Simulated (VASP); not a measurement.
# TaN (Fm-3m) in VASP: notebook

Runs on TaN. Level: PBE. Tasks: single point, relaxation of cell and atoms.

All numbers are computed with VASP 6.6.1; they aren't measurements. Logs are shortened: lines on timing, memory, paths and dates and some standing lists are left out, and cuts for length are marked.

## 1. The cell of the first run

It takes space group Fm-3m (No. 225, cubic). The conventional cell has a = 4.338 Å, b = 4.338 Å, c = 4.338 Å, α = 90.00°, β = 90.00°, γ = 90.00°. Ta (site symmetry m-3m) has 6 N at 2.17 Å within 2.9 Å. Within 2.9 Å of N (site symmetry m-3m) lie 6 Ta at 2.17 Å.

## 2. Single point, PBE

The input, INCAR:

```
SYSTEM = TaN
  PREC = Accurate
  ENCUT = 600
  EDIFF = 1E-6
  ISMEAR = 1
  SIGMA = 0.1
  LREAL = .FALSE.
  LASPH = .TRUE.
  NELM = 120
  ALGO = Normal
  ISIF = 2
  LWAVE = .FALSE.
  LCHARG = .FALSE.
  GGA = PE
  NBANDS = 15
  GGA_COMPAT = .FALSE.
```

The input, KPOINTS:

```
regular mesh
0
G
  10 10 10
  0 0 0
```

The input, POSCAR:

```
TaN
1.0
    0.0000000000      2.1689916676      2.1689916676
    2.1689916676      0.0000000000      2.1689916676
    2.1689916676      2.1689916676      0.0000000000
Ta N
1 1
Direct
    0.5000000000      0.5000000000      0.5000000000
    0.0000000000      0.0000000000      0.0000000000
```

Potentials or basis: VASP PAW PBE potentials, release 64 (Ta_pv, N).

Command:

```sh
$ cat potpaw_PBE.64/Ta_pv/POTCAR potpaw_PBE.64/N/POTCAR > POTCAR
$ mpirun -np 1 vasp_std > vasp.out
```

OUTCAR:

```text
SYSTEM = TaN
   PREC = Accurate
   ENCUT = 600
   EDIFF = 1E-6
   ISMEAR = 1
   LREAL = .FALSE.
   LASPH = .TRUE.
   NELM = 120
   ISIF = 2
   GGA = PE

 ion  position               nearest neighbor table
   1  0.500  0.500  0.500-   2 2.17   2 2.17   2 2.17   2 2.17   2 2.17   2 2.17
   2  0.000  0.000  0.000-   1 2.17   1 2.17   1 2.17   1 2.17   1 2.17   1 2.17

  LATTYP: Found a face centered cubic cell.
 ALAT       =     4.3379833352

  Lattice vectors:

 A1 = (   0.0000000000,   2.1689916676,   2.1689916676)
 A2 = (   2.1689916676,   0.0000000000,   2.1689916676)
 A3 = (   2.1689916676,   2.1689916676,   0.0000000000)

Analysis of symmetry for initial positions (statically):
=====================================================================
 Subroutine PRICEL returns:
 Original cell was already a primitive cell.

 Routine SETGRP: Setting up the symmetry group for a
 face centered cubic supercell.

 Subroutine GETGRP returns: Found 48 space group operations
 (whereof 48 operations were pure point group operations)
 out of a pool of 48 trial point group operations.

The static configuration has the point symmetry O_h .

Analysis of symmetry for dynamics (positions and initial velocities):
=====================================================================
 Subroutine PRICEL returns:
 Original cell was already a primitive cell.

 Routine SETGRP: Setting up the symmetry group for a
 face centered cubic supercell.

 Subroutine GETGRP returns: Found 48 space group operations
 (whereof 48 operations were pure point group operations)
 out of a pool of 48 trial point group operations.

The dynamic configuration has the point symmetry O_h .

 Subroutine INISYM returns: Found 48 space group operations
 (whereof 48 operations are pure point group operations),
 and found     1 'primitive' translations

----------------------------------------------------------------------------------------

                                     Primitive cell

  volume of cell :      20.4082

  direct lattice vectors                    reciprocal lattice vectors
     0.000000000  2.168991668  2.168991668    -0.230521863  0.230521863  0.230521863
     2.168991668  0.000000000  2.168991668     0.230521863 -0.230521863  0.230521863
     2.168991668  2.168991668  0.000000000     0.230521863  0.230521863 -0.230521863

  length of vectors
     3.067417433  3.067417433  3.067417433     0.399275579  0.399275579  0.399275579

  position of ions in fractional coordinates (direct lattice)
     0.500000000  0.500000000  0.500000000
     0.000000000  0.000000000  0.000000000

  ion indices of the primitive-cell ions
   primitive index   ion index
                 1           1
                 2           2

[... 90 lines left out ...]
     AMIX     =   0.40;   BMIX     =  1.00
     AMIX_MAG =   1.60;   BMIX_MAG =  1.00
  volume/ion in A,a.u.               =      10.20        68.86
  Fermi-wavevector in a.u.,A,eV,Ry     =   1.509548  2.852632 31.004076  2.278735
  Thomas-Fermi vector in A             =   2.619856
   LORBIT       =      0    0 simple, 1 ext, 2 COOP (PROOUT), +10 PAW based schemes
   GGA     = PE    functional components
   LHFCALC =     F    Hartree Fock is set to
   AEXX    =    0.0000 exact exchange contribution
   IVDW    =     0    specifies the selected vdW correction
   LEPSILON=     F    determine dielectric tensor
   LRPA    =     F    only Hartree local field effects (RPA)
 non-spin polarized calculation
 Methfessel and Paxton  Order N= 1 SIGMA  =   0.10
  energy-cutoff  :      600.00
  volume of cell :       20.41
 maximum number of plane-waves:       701
 NGX is ok and might be reduce to    28

 number of electron      16.0000001 magnetization

 Free energy of the ion-electron system (eV)
  ---------------------------------------------------
  ext. energy  EPLUGINS =         0.00000000
  ---------------------------------------------------
  free energy    TOTEN  =       -21.76675360 eV

  energy without entropy =      -21.76663800  energy(sigma->0) =      -21.76671507

 E-fermi :  10.0552     XC(G=0): -13.6677

 val. band max:        9.9401783751   @ k =  -0.2000   0.2000   0.0000
 cond. band min:      10.0831232679   @ k =  -0.3000   0.3000   0.1000
 fundamental gap:      0.1429448929
 Fermi energy:        10.0551678530

 k-point     1 :       0.0000    0.0000    0.0000
  band No.  band energies     occupation
      1     -25.6947      2.00000
      2     -25.6947      2.00000
      3     -25.6947      2.00000
      4      -9.1765      2.00000
      5       6.0885      2.00000
      6       6.0885      2.00000
      7       6.0885      2.00000
      8       7.7898      2.00000
      9       7.7898      2.00000
     10       7.7898      2.00000
     11      10.0851      0.51763
     12      10.0851      0.51762
     13      11.9061     -0.00000
     14      19.4385      0.00000
[... 401 lines left out ...]
      2     -25.9748      2.00000
      3     -25.9446      2.00000
      4      -7.5456      2.00000
      5       1.8732      2.00000
      6       3.9231      2.00000
      7       4.6729      2.00000
      8       5.9802      2.00000
      9      12.3282      0.00000
     10      13.1324      0.00000
     11      13.2158      0.00000
     12      14.2823      0.00000
     13      18.8654      0.00000
     14      21.1987      0.00000
     15      22.4719      0.00000

 [... further k-points ...]

------------------------ aborting loop because EDIFF is reached ----------------------------------------

  FORCE on cell =-STRESS in cart. coord.  units (eV):
  Direction    XX          YY          ZZ          XY          YZ          ZX
  --------------------------------------------------------------------------------------
  -------------------------------------------------------------------------------------
  Total        2.6696061      2.6696061      2.6696061      0.0000000      0.0000000      0.0000000
  in kB      209.5820673    209.5820673    209.5820673      0.0000000      0.0000000      0.0000000
  external PRESSURE =     209.5820673 kB  Pullay stress =       0.0000000 kB

 VOLUME and BASIS-vectors are now :
 -----------------------------------------------------------------------------
  energy-cutoff  :      600.00
  volume of cell :       20.41
      direct lattice vectors                 reciprocal lattice vectors
     0.000000000  2.168991668  2.168991668    -0.230521863  0.230521863  0.230521863
     2.168991668  0.000000000  2.168991668     0.230521863 -0.230521863  0.230521863
     2.168991668  2.168991668  0.000000000     0.230521863  0.230521863 -0.230521863

 POSITION                                       TOTAL-FORCE (eV/Angst)
 -----------------------------------------------------------------------------------
      2.16899      2.16899      2.16899         0.000000      0.000000      0.000000
      0.00000      0.00000      0.00000        -0.000000     -0.000000     -0.000000
 -----------------------------------------------------------------------------------
    total drift:                                0.000000      0.000000      0.000000

  FREE ENERGIE OF THE ION-ELECTRON SYSTEM (eV)
  ---------------------------------------------------
  free  energy   TOTEN  =       -21.7667536033 eV

  energy  without entropy=      -21.7666379979  energy(sigma->0) =      -21.76671507
```

Wall time 32 s (1 thread of Intel Xeon (Emerald Rapids), shared host); peak memory 0.17 GiB.

What came out:

```
Free energy            : -21.7668 eV
Pressure               : 21.0 GPa
Band gap on the k mesh : zero (bands 8 and 9 overlap by 4.25 eV)
```

Levels at points of the mesh, in eV from the Fermi level:
| k point | band 4 | band 5 | band 6 | band 7 | band 8 | band 9 | band 10 | band 11 | band 12 | band 13 |
| --- | --- | --- | --- | --- | --- | --- | --- | --- | --- | --- |
| (0.00, 0.00, 0.00) | -19.23 | -3.97 | -3.97 | -3.97 | -2.27 | -2.27 | -2.27 | 0.03 | 0.03 | 1.85 |
| (0.50, 0.00, 0.00) | -15.95 | -10.75 | -7.91 | -7.91 | 1.99 | 1.99 | 2.09 | 3.93 | 7.94 | 7.94 |
| (0.50, 0.50, 0.00) | -17.97 | -6.75 | -5.80 | -4.76 | -4.76 | 2.21 | 3.74 | 3.74 | 4.94 | 7.26 |

Caveat: the cell stands under pressure; spin-orbit coupling is left out, which moves the levels of the heavy elements.

## 3. Relaxation of cell and atoms, PBE, target pressure 40 GPa, at which the enthalpy is minimised

This run uses another cell than the first one, of 10.35 Å³/atom.

The input, INCAR:

```
PREC     = Accurate       # precision mode
ENCUT    = 600            # plane-wave cutoff, eV
EDIFF    = 1E-7           # SCF threshold, eV
ISMEAR   = 1              # smearing method
SIGMA    = 0.1            # smearing width, eV
LREAL    = F              # projectors in reciprocal space
LASPH    = T              # aspherical terms in the spheres
NELM     = 120            # most SCF steps
ALGO     = Normal         # electronic algorithm
ISIF     = 3              # what is computed and relaxed
LWAVE    = F              # write WAVECAR
LCHARG   = F              # write CHGCAR
GGA      = PE             # functional
IBRION   = 2              # ionic algorithm
NSW      = 80             # ionic steps
EDIFFG   = -0.01          # ionic threshold
PSTRESS  = 400.0        
GGA_COMPAT= F            
NELMIN   = 4
```

The input, KPOINTS:

```
regular mesh
0
Gamma
  10 10 10
```

The input, POSCAR:

```
TaN
1.0
    0.0000000000      2.1790000000      2.1790000000
    2.1790000000      0.0000000000      2.1790000000
    2.1790000000      2.1790000000      0.0000000000
Ta N
1 1
Direct
    0.5000000000      0.5000000000      0.5000000000
    0.0000000000      0.0000000000      0.0000000000
```

Potentials or basis: VASP PAW PBE potentials, release 64 (Ta_pv, N).

Command:

```sh
$ cat potpaw_PBE.64/Ta_pv/POTCAR potpaw_PBE.64/N/POTCAR > POTCAR
$ mpirun -np 1 vasp_std > vasp.out
```

Wall time 74 s (1 thread of Intel Xeon 8481C, shared host); peak memory 0.18 GiB.

Results (log left out):

```yaml
Free_energy: -21.6104 eV
Relaxed_volume: 9.79 Å³/atom
Relaxed_cell: a = 3.025 Å, b = 3.025 Å, c = 3.025 Å, α = 60.00°, β = 60.00°, γ = 60.00°
Space_group_after_relaxing_to_0.1_Å: Fm-3m (No. 225)
Energy_change_on_relaxing_the_run_minimises_the_enthalpy: +94.5 meV/atom
Ionic_steps: 5
Pressure_after_relaxing: 40.1 GPa
Band_gap_on_the_k_mesh: zero (bands 8 and 9 overlap by 4.52 eV)
```

The path:
| step | energy change (eV) | largest force (eV/Å) | pressure (GPa) | volume (Å³) |
| --- | --- | --- | --- | --- |
| 1 | 0.0000 | 0.0000 | 15.30 | 20.69 |
| 2 | 2.2002 | 0.0000 | 174.52 | 16.27 |
| 3 | 0.1672 | 0.0000 | 37.86 | 19.66 |
| 4 | 0.1836 | 0.0000 | 39.57 | 19.60 |
| 5 | 0.1889 | 0.0000 | 40.12 | 19.58 |

Final structure:
```yaml
crystal:
  lattice:
    - [0.00000, 2.13909, 2.13909]
    - [2.13909, 0.00000, 2.13909]
    - [2.13909, 2.13909, 0.00000]
  atoms:
    - { symbol: Ta, position: [0.50000, 0.50000, 0.50000] }
    - { symbol: N, position: [0.00000, 0.00000, 0.00000] }
```

Levels at points of the mesh, in eV from the Fermi level:
```
           k point  band 4  band 5  band 6  band 7  band 8  band 9  band 10  band 11  band 12
(0.00, 0.00, 0.00)  -19.58   -4.09   -4.09   -4.09   -2.39   -2.39    -2.39     0.04     0.04
(0.50, 0.00, 0.00)  -16.02  -11.11   -8.23   -8.23    2.13    2.13     2.23     4.07     8.42
(0.50, 0.50, 0.00)  -18.32   -6.81   -6.10   -4.85   -4.85    2.35     3.99     3.99     5.43
```

Caveat: the cell is relaxed towards a set pressure, so the run minimises the enthalpy, not the energy; the highest band is partly filled, so the run has too few bands; spin-orbit coupling is left out, which moves the levels of the heavy elements.

The gap in the log of VASP goes by the Fermi energy; the results here count the filled bands.